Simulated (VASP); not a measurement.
# ZrB (R-3m) in VASP: notebook

The runs below take ZrB through single point, with PBE.

Everything below comes from runs of VASP 6.6.1. Logs are shortened: lines on timing, memory, paths and dates and some standing lists are left out, and cuts for length are marked.

### Step 1. The cell of the first run

The structure is trigonal, space group R-3m (No. 166). The conventional cell has a = 3.526 Å, b = 3.526 Å, c = 8.254 Å, α = 90.00°, β = 90.00°, γ = 120.00°. Zr (site symmetry -3m) has 6 B at 2.46 Å within 3.2 Å. Within 3.2 Å of B (site symmetry -3m) lie 6 Zr at 2.46 Å.

### Step 2. Single point, PBE

The input, INCAR:

```
  PREC = Accurate
  ENCUT = 500
  EDIFF = 1E-6
  ISMEAR = 0
  SIGMA = 0.05
  LREAL = F
  LASPH = T
  NELM = 120
  ALGO = Normal
  ISIF = 2
  LWAVE = F
  LCHARG = F
  GGA = PE
  NBANDS = 14
  GGA_COMPAT = F
```

The input, KPOINTS:

```
Automatic mesh
0
Gamma
  12 12 12
```

The input, POSCAR:

```
ZrB
1.0
   -0.0736896300      2.4194761850      2.4194761850
    2.4194761850     -0.0736896300      2.4194761850
    2.4194761850      2.4194761850     -0.0736896300
Zr B
1 1
Direct
    0.5000000000      0.5000000000      0.5000000000
    0.0000000000      0.0000000000      0.0000000000
```

Potentials or basis: VASP PAW PBE potentials, release 64 (Zr_sv, B).

The run is started by

```console
$ cat potpaw_PBE.64/Zr_sv/POTCAR potpaw_PBE.64/B/POTCAR > POTCAR
$ mpirun -np 1 vasp_std > vasp.out
```

OUTCAR:

```text
PREC = Accurate
   ENCUT = 500
   EDIFF = 1E-6
   ISMEAR = 0
   LREAL = F
   LASPH = T
   NELM = 120
   ISIF = 2
   GGA = PE

 ion  position               nearest neighbor table
   1  0.500  0.500  0.500-   2 2.46   2 2.46   2 2.46   2 2.46   2 2.46   2 2.46
   2  0.000  0.000  0.000-   1 2.46   1 2.46   1 2.46   1 2.46   1 2.46   1 2.46

  LATTYP: Found a trigonal (rhomboedric) cell.
 ALAT       =     3.4224494417
 COS(alpha) =     0.4693254694

  Lattice vectors:

 A1 = (  -0.0736896300,   2.4194761850,   2.4194761850)
 A2 = (   2.4194761850,  -0.0736896300,   2.4194761850)
 A3 = (   2.4194761850,   2.4194761850,  -0.0736896300)

Analysis of symmetry for initial positions (statically):
=====================================================================
 Subroutine PRICEL returns:
 Original cell was already a primitive cell.

 Routine SETGRP: Setting up the symmetry group for a
 trigonal (rhombohedral) supercell.

 Subroutine GETGRP returns: Found 12 space group operations
 (whereof 12 operations were pure point group operations)
 out of a pool of 12 trial point group operations.

The static configuration has the point symmetry D_3d.

Analysis of symmetry for dynamics (positions and initial velocities):
=====================================================================
 Subroutine PRICEL returns:
 Original cell was already a primitive cell.

 Routine SETGRP: Setting up the symmetry group for a
 trigonal (rhombohedral) supercell.

 Subroutine GETGRP returns: Found 12 space group operations
 (whereof 12 operations were pure point group operations)
 out of a pool of 12 trial point group operations.

The dynamic configuration has the point symmetry D_3d.

 Subroutine INISYM returns: Found 12 space group operations
 (whereof 12 operations are pure point group operations),
 and found     1 'primitive' translations

----------------------------------------------------------------------------------------

                                     Primitive cell

  volume of cell :      29.6203

  direct lattice vectors                    reciprocal lattice vectors
    -0.073689630  2.419476185  2.419476185    -0.197446972  0.203649495  0.203649495
     2.419476185 -0.073689630  2.419476185     0.203649495 -0.197446972  0.203649495
     2.419476185  2.419476185 -0.073689630     0.203649495  0.203649495 -0.197446972

  length of vectors
     3.422449442  3.422449442  3.422449442     0.349186970  0.349186970  0.349186970

  position of ions in fractional coordinates (direct lattice)
     0.500000000  0.500000000  0.500000000
     0.000000000  0.000000000  0.000000000

  ion indices of the primitive-cell ions
   primitive index   ion index
                 1           1
                 2           2

----------------------------------------------------------------------------------------

 KPOINTS: Automatic mesh

Automatic generation of k-mesh.
 Grid dimensions read from file:
 generate k-points for:   12   12   12

 Generating k-lattice:

  Cartesian coordinates                     Fractional coordinates (reciprocal lattice)
    -0.016453914  0.016970791  0.016970791     0.083333333  0.000000000  0.000000000
     0.016970791 -0.016453914  0.016970791     0.000000000  0.083333333  0.000000000
     0.016970791  0.016970791 -0.016453914     0.000000000  0.000000000  0.083333333

  Length of vectors
     0.029098914  0.029098914  0.029098914

  Shift w.r.t. Gamma in fractional coordinates (k-lattice)
     0.000000000  0.000000000  0.000000000

 Subroutine IBZKPT returns following result:
 ===========================================

 Found    189 irreducible k-points:

 Following reciprocal coordinates:
            Coordinates               Weight
  0.000000  0.000000  0.000000      1.000000
  0.083333  0.000000  0.000000      6.000000
  0.166667  0.000000  0.000000      6.000000
  0.250000 -0.000000  0.000000      6.000000
  0.333333  0.000000  0.000000      6.000000
  0.416667 -0.000000 -0.000000      6.000000
[... 16 lines left out ...]
  0.500000  0.166667  0.000000     12.000000
 -0.416667  0.166667  0.000000     12.000000
 [... further k-points ...]
   k-points           NKPTS =    189   k-points in BZ     NKDIM =    189   number of bands    NBANDS=     14
   number of dos      NEDOS =    301   number of ions     NIONS =      2
   total plane-waves  NPLWV =  21952
   dimension x,y,z NGX =    28 NGY =   28 NGZ =   28
   dimension x,y,z NGXF=    56 NGYF=   56 NGZF=   56
   ions per type =               1   1
   NGX,Y,Z   is equivalent  to a cutoff of  13.60, 13.60, 13.60 a.u.
   NGXF,Y,Z  is equivalent  to a cutoff of  27.20, 27.20, 27.20 a.u.
 SYSTEM =  unknown system
   PREC   = accura    normal or accurate (medium, high low for compatibility)
   ISTART =      0    job   : 0-new  1-cont  2-samecut
   ICHARG =      2    charge: 1-file 2-atom 10-const
   ISPIN  =      1    spin polarized calculation?
   LNONCOLLINEAR =      F non collinear calculations
   LSORBIT =      F    spin-orbit coupling
   LASPH  =      T    aspherical Exc in radial PAW
   ENCUT  =  500.0 eV  36.75 Ry    6.06 a.u.   6.24  6.24  6.24*2*pi/ulx,y,z
   NELM   =    120;   NELMIN=  2; NELMDL= -5     # of ELM steps
   EDIFF  = 0.1E-05   stopping-criterion for ELM
   LREAL  =      F    real-space projection
   EDIFFG = 0.1E-04   stopping-criterion for IOM
   NSW    =      0    number of steps for IOM
   IBRION =     -1    ionic relax: 0-MD 1-quasi-New 2-CG
   NFREE  =      0    steps in history (QN), initial steepest desc. (CG)
   ISIF   =      2    stress and relaxation
   ISYM   =      2    0-nonsym 1-usesym 2-fastsym
   POTIM  = 0.5000    time-step for ionic-motion
   TEBEG  =    0.0;   TEEND  =   0.0 temperature during run
   PSTRESS=    0.0 pullay stress
   NELECT =      15.0000    total number of electrons
   NUPDOWN=      -1.0000    fix difference up-down
   EMIN   =  10.00;   EMAX   =-10.00  energy-range for DOS
   EFERMI =   0.00;   METHOD = LEGACY
   ISMEAR =     0;   SIGMA  =   0.05  broadening in eV -4-tet -1-fermi 0-gaus
   EFERMI_NEDOS =   21; number of points for ismear=-14 and -15
   IALGO  =     38    algorithm
   IMIX   =      4    mixing-type and parameters
     AMIX     =   0.40;   BMIX     =  1.00
     AMIX_MAG =   1.60;   BMIX_MAG =  1.00
  volume/ion in A,a.u.               =      14.81        99.94
  Fermi-wavevector in a.u.,A,eV,Ry     =   1.304895  2.465894 23.167329  1.702751
  Thomas-Fermi vector in A             =   2.435800
   LORBIT       =      0    0 simple, 1 ext, 2 COOP (PROOUT), +10 PAW based schemes
   GGA     = PE    functional components
   LHFCALC =     F    Hartree Fock is set to
   AEXX    =    0.0000 exact exchange contribution
   IVDW    =     0    specifies the selected vdW correction
   LEPSILON=     F    determine dielectric tensor
   LRPA    =     F    only Hartree local field effects (RPA)
 non-spin polarized calculation
 Gauss-broadening in eV      SIGMA  =   0.05
  energy-cutoff  :      500.00
  volume of cell :       29.62
 maximum number of plane-waves:       766
 NGX is ok and might be reduce to    28

 number of electron      15.0000000 magnetization

 Free energy of the ion-electron system (eV)
  ---------------------------------------------------
  ext. energy  EPLUGINS =         0.00000000
  ---------------------------------------------------
  free energy    TOTEN  =       -15.99404779 eV

  energy without entropy =      -15.99291391  energy(sigma->0) =      -15.99348085

 E-fermi :   7.4264     XC(G=0): -11.4551

 val. band max:        7.4182487316   @ k =   0.3333   0.0833   0.0833
 cond. band min:       7.4438270048   @ k =  -0.2500   0.5000   0.0833
 fundamental gap:      0.0255782733
 Fermi energy:         7.4263593020

 k-point     1 :       0.0000    0.0000    0.0000
  band No.  band energies     occupation
      1     -40.0986      2.00000
      2     -17.9396      2.00000
      3     -17.9396      2.00000
      4     -17.8919      2.00000
      5      -0.6194      2.00000
      6       8.9618      0.00000
      7       8.9618      0.00000
      8       9.4963      0.00000
      9      10.5551      0.00000
     10      10.5551      0.00000
     11      10.7253      0.00000
     12      10.7253      0.00000
     13      11.0435      0.00000
     14      18.1060      0.00000

 k-point     2 :       0.0833    0.0000    0.0000
  band No.  band energies     occupation
      1     -40.0950      2.00000
      2     -17.9729      2.00000
      3     -17.9423      2.00000
      4     -17.8992      2.00000
      5      -0.4684      2.00000
      6       8.5211      0.00000
      7       8.8010      0.00000
      8       9.2738      0.00000
      9       9.7174      0.00000
     10       9.8786      0.00000
     11      10.9874      0.00000
     12      12.0233      0.00000
     13      12.1636      0.00000
     14      18.4261      0.00000

 k-point     3 :       0.1667    0.0000    0.0000
  band No.  band energies     occupation
      1     -40.0852      2.00000
      2     -18.0688      2.00000
      3     -17.9496      2.00000
      4     -17.9127      2.00000
      5      -0.0338      2.00000
      6       7.5580      0.00020
      7       8.0291      0.00000
      8       8.4057      0.00000
      9       9.8135      0.00000
     10      10.1138      0.00000
     11      11.3308      0.00000
     12      13.5716      0.00000
     13      13.6469      0.00000
     14      18.8867      0.00000

 k-point     4 :       0.2500   -0.0000    0.0000
  band No.  band energies     occupation
      1     -40.0718      2.00000
      2     -18.1993      2.00000
      3     -17.9594      2.00000
      4     -17.9286      2.00000
      5       0.6336      2.00000
      6       6.4809      2.00000
      7       7.2340      2.00000
      8       7.6162      0.00000
      9      10.3445      0.00000
     10      10.6988      0.00000
     11      11.6718      0.00000
     12      15.1906      0.00000
     13      15.1942      0.00000
     14      18.5977      0.00000

 k-point     5 :       0.3333    0.0000    0.0000
  band No.  band energies     occupation
      1     -40.0583      2.00000
      2     -18.3272      2.00000
      3     -17.9692      2.00000
      4     -17.9438      2.00000
      5       1.4633      2.00000
      6       5.4184      2.00000
      7       6.6361      2.00000
      8       7.0353      2.00000
      9      11.0223      0.00000
     10      11.3952      0.00000
     11      12.1649      0.00000
[... 276 lines left out ...]
 k-point    22 :       0.4167    0.1667   -0.0000
  band No.  band energies     occupation
      1     -40.0457      2.00000
      2     -18.3484      2.00000
      3     -18.0344      2.00000
      4     -17.9959      2.00000
      5       1.8631      2.00000
      6       5.0247      2.00000
      7       6.5261      2.00000
      8       7.3885      1.71603
      9      10.1452      0.00000
     10      12.1928      0.00000
     11      13.1765      0.00000
     12      15.3480      0.00000
     13      16.7901      0.00000
     14      18.7719      0.00000

 k-point    23 :       0.5000    0.1667    0.0000
  band No.  band energies     occupation
      1     -40.0392      2.00000
      2     -18.4014      2.00000
      3     -18.0572      2.00000
      4     -17.9942      2.00000
      5       2.4934      2.00000
      6       4.4317      2.00000
      7       6.3494      2.00000
      8       6.9828      2.00000
      9      10.8780      0.00000
     10      12.2794      0.00000
     11      13.3977      0.00000
     12      16.2861      0.00000
     13      16.4798      0.00000
     14      18.2949      0.00000

 k-point    24 :      -0.4167    0.1667    0.0000
  band No.  band energies     occupation
      1     -40.0388      2.00000
      2     -18.4012      2.00000
      3     -18.0750      2.00000
      4     -17.9827      2.00000
      5       2.7061      2.00000
      6       4.2318      2.00000
      7       6.3582      2.00000
      8       6.7678      2.00000
      9      11.6226      0.00000
     10      11.9260      0.00000
     11      13.1296      0.00000
     12      16.2665      0.00000
     13      17.1217      0.00000
     14      17.6809      0.00000

 [... further k-points ...]

------------------------ aborting loop because EDIFF is reached ----------------------------------------

  FORCE on cell =-STRESS in cart. coord.  units (eV):
  Direction    XX          YY          ZZ          XY          YZ          ZX
  --------------------------------------------------------------------------------------
  -------------------------------------------------------------------------------------
  Total       -0.1116256     -0.1116256     -0.1116256      0.2978484      0.2978484      0.2978484
  in kB       -6.0378880     -6.0378880     -6.0378880     16.1107849     16.1107849     16.1107849
  external PRESSURE =      -6.0378880 kB  Pullay stress =       0.0000000 kB

 VOLUME and BASIS-vectors are now :
 -----------------------------------------------------------------------------
  energy-cutoff  :      500.00
  volume of cell :       29.62
      direct lattice vectors                 reciprocal lattice vectors
    -0.073689630  2.419476185  2.419476185    -0.197446972  0.203649495  0.203649495
     2.419476185 -0.073689630  2.419476185     0.203649495 -0.197446972  0.203649495
     2.419476185  2.419476185 -0.073689630     0.203649495  0.203649495 -0.197446972

 POSITION                                       TOTAL-FORCE (eV/Angst)
 -----------------------------------------------------------------------------------
      2.38263      2.38263      2.38263        -0.000000     -0.000000      0.000000
      0.00000      0.00000      0.00000         0.000000      0.000000     -0.000000
 -----------------------------------------------------------------------------------
    total drift:                                0.000000      0.000000      0.000000

  FREE ENERGIE OF THE ION-ELECTRON SYSTEM (eV)
  ---------------------------------------------------
  free  energy   TOTEN  =       -15.9940477945 eV

  energy  without entropy=      -15.9929139075  energy(sigma->0) =      -15.99348085
```

It took 89 s on 1 thread of Intel Xeon (Emerald Rapids), shared host; peak memory 0.21 GiB.

What came out:

- Free energy: -15.9940 eV
- Pressure: -0.6 GPa
- Band gap on the k mesh: zero (an odd number of electrons rules out a gap without spin polarisation)

Stress tensor (GPa, compression positive):
```
-0.60  1.61  1.61
 1.61 -0.60  1.61
 1.61  1.61 -0.60
```

Caveat: an odd number of electrons without spin polarisation forces a metal; a magnetic or distorted state may lie lower.

### Step 3. Single point, PBE

The input, INCAR:

```
SYSTEM = ZrB
ALGO = Normal
EDIFF = 1E-6
ENCUT = 500
GGA = PE
GGA_COMPAT = .False.
ISIF = 2
ISMEAR = 0
LASPH = .True.
LCHARG = .False.
LREAL = .False.
LWAVE = .False.
NBANDS = 14
NELM = 120
PREC = Accurate
SIGMA = 0.05
```

The input, KPOINTS:

```
k-points
0
Gamma
  12 12 12
  0 0 0
```

The input, POSCAR:

```
ZrB
1.0
   -0.0368448150      2.4378985925      2.4378985925
    2.4378985925     -0.0368448150      2.4378985925
    2.4378985925      2.4378985925     -0.0368448150
Zr B
1 1
Direct
    0.5000000000      0.5000000000      0.5000000000
    0.0000000000      0.0000000000      0.0000000000
```

Potentials or basis: VASP PAW PBE potentials, release 64 (Zr_sv, B).

The run is started by

```console
$ cat potpaw_PBE.64/Zr_sv/POTCAR potpaw_PBE.64/B/POTCAR > POTCAR
$ mpirun -np 1 vasp_std > vasp.out
```

OUTCAR:

```text
SYSTEM = ZrB
   EDIFF = 1E-6
   ENCUT = 500
   GGA = PE
   ISIF = 2
   ISMEAR = 0
   LASPH = .True.
   LREAL = .False.
   NELM = 120
   PREC = Accurate

 ion  position               nearest neighbor table
   1  0.500  0.500  0.500-   2 2.46   2 2.46   2 2.46   2 2.46   2 2.46   2 2.46
   2  0.000  0.000  0.000-   1 2.46   1 2.46   1 2.46   1 2.46   1 2.46   1 2.46

  LATTYP: Found a trigonal (rhomboedric) cell.
 ALAT       =     3.4479061233
 COS(alpha) =     0.4848312789

  Lattice vectors:

 A1 = (  -0.0368448150,   2.4378985925,   2.4378985925)
[... 586 lines left out ...]
      9      11.7279      0.00000
     10      11.9501      0.00000
     11      13.0542      0.00000
     12      16.2671      0.00000
     13      17.1023      0.00000
     14      17.6935      0.00000

 [... further k-points ...]
[... 5 lines left out ...]
  --------------------------------------------------------------------------------------
  -------------------------------------------------------------------------------------
  Total       -0.1253887     -0.1253887     -0.1253887      0.1578916      0.1578916      0.1578916
  in kB       -6.7788705     -6.7788705     -6.7788705      8.5360709      8.5360709      8.5360709
  external PRESSURE =      -6.7788705 kB  Pullay stress =       0.0000000 kB

 VOLUME and BASIS-vectors are now :
 -----------------------------------------------------------------------------
  energy-cutoff  :      500.00
  volume of cell :       29.64
      direct lattice vectors                 reciprocal lattice vectors
    -0.036844815  2.437898592  2.437898592    -0.200502764  0.203579533  0.203579533
     2.437898592 -0.036844815  2.437898592     0.203579533 -0.200502764  0.203579533
     2.437898592  2.437898592 -0.036844815     0.203579533  0.203579533 -0.200502764

 POSITION                                       TOTAL-FORCE (eV/Angst)
 -----------------------------------------------------------------------------------
      2.41948      2.41948      2.41948         0.000000     -0.000000      0.000000
      0.00000      0.00000      0.00000        -0.000000      0.000000     -0.000000
 -----------------------------------------------------------------------------------
    total drift:                                0.000000      0.000000      0.000000

  FREE ENERGIE OF THE ION-ELECTRON SYSTEM (eV)
  ---------------------------------------------------
  free  energy   TOTEN  =       -16.0044393295 eV

  energy  without entropy=      -16.0033298778  energy(sigma->0) =      -16.00388460
```

It took 63 s on 1 thread of Intel Xeon 8481C, shared host; peak memory 0.21 GiB.

Results:

```
Free energy            : -16.0044 eV
Pressure               : -0.7 GPa
Band gap on the k mesh : zero (an odd number of electrons rules out a gap without spin polarisation)
```

Caveat: an odd number of electrons without spin polarisation forces a metal; a magnetic or distorted state may lie lower.

The gap in the log of VASP goes by the Fermi energy; the results here count the filled bands.